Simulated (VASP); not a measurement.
Input of a VASP 6.6.1 run:

File INCAR:

```
SYSTEM = SnSeO
PREC = Accurate
ENCUT = 520
EDIFF = 1E-6
ISMEAR = -1
SIGMA = 0.02
LREAL = .False.
LASPH = .True.
NELM = 120
ALGO = Normal
ISIF = 2
LWAVE = .False.
LCHARG = .False.
LDIPOL = .True.
IDIPOL = 3
DIPOL = 0.5 0.5 0.303
GGA = PE
NBANDS = 20
GGA_COMPAT = .False.
NELMDL = -8
```

The input KPOINTS:

```
Automatic mesh
0
Gamma
  2 2 1
  0 0 0
```

File POSCAR:

```
SnSeO
1.0
    3.4132070511      0.0000000000      0.0000000000
   -1.7066035255      2.9559240146      0.0000000000
    0.0000000000      0.0000000000     29.7091691608
Sn O Se
1 1 1
Direct
    0.3333333333      0.6666666667      0.3123265743
    0.6666666667      0.3333333333      0.3466445678
    0.6666666667      0.3333333333      0.2498391937
```

Potentials or basis: VASP PAW PBE potentials, release 64 (Sn_d, O, Se).

The run is started by

```bash
$ cat potpaw_PBE.64/Sn_d/POTCAR potpaw_PBE.64/O/POTCAR potpaw_PBE.64/Se/POTCAR > POTCAR
$ mpirun -np 1 vasp_std > vasp.out
```

(1) Estimate the largest force.

(2) Estimate the band gap on the k mesh.

Results:

(1) 2.638 eV/Å.

(2) zero (filled and empty bands touch).

Caveat: the k points lie up to 1.06 Å⁻¹ apart, too coarse for converged energies, forces and pressures; spin-orbit coupling is left out, which moves the levels of the heavy elements.

Timing: the PBE single point behind this (3 atoms in its input) took 25 s on one MPI rank of Intel Xeon 6975P-C (Granite Rapids). The host was shared with other jobs, which can slow a run.
